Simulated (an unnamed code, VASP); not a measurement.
# One calculation of TiS2, two programs

```
S Ti
1.0
     3.33004    0.00000    0.00000
    -1.66502    2.88390    0.00000
     0.00000    0.00000   25.66000
S Ti
2 1
Direct
  0.33333 0.66667 0.30170
  0.66667 0.33333 0.41440
  0.00000 0.00000 0.35809
```

Alike in both runs: task single point; functional PBE; dispersion D3(BJ); k mesh 12 × 12 × 1; occupations gaussian, width 0.04 eV; no spin polarisation.

```csv
,VASP,unnamed code
version,VASP 6.6.1,unnamed code
potentials or method,"VASP PAW PBE potentials, release 64 (S, Ti_sv)","scalar-relativistic, plane waves, PAW"
plane-wave cutoff (eV),400,420
valence electrons in the cell,24,24
```

The unnamed code gave:

```
gap on the k mesh at the Fermi level (eV) : none
rms of the force components (eV/Å)        : 0.014
```

Estimate VASP's values.

gap on the k mesh at the Fermi level (eV): none; rms of the force components (eV/Å): 0.020.

A gap of «none» marks a metal or a gap that the smearing closes.

Time and hardware:

|  | VASP | unnamed code |
| --- | --- | --- |
| wall time | not given | 3.1 s |
| run on | 1 core | 2 threads |
| processor | Intel Xeon 8259CL | Intel Xeon Platinum 8488C (Sapphire Rapids) |
| launch command | `mpirun -np 1 vasp_std > vasp.out` | `dft run input.yaml --threads 2 --pin off --max-ram 5120MiB --backend cpu --events-out ev --progress --plain --runs-dir out` |

Each time is that of a single run on a shared host, so it is rough. A run may also have computed things that aren't shown. The unnamed code was a development build. These times show the scale of the cost.
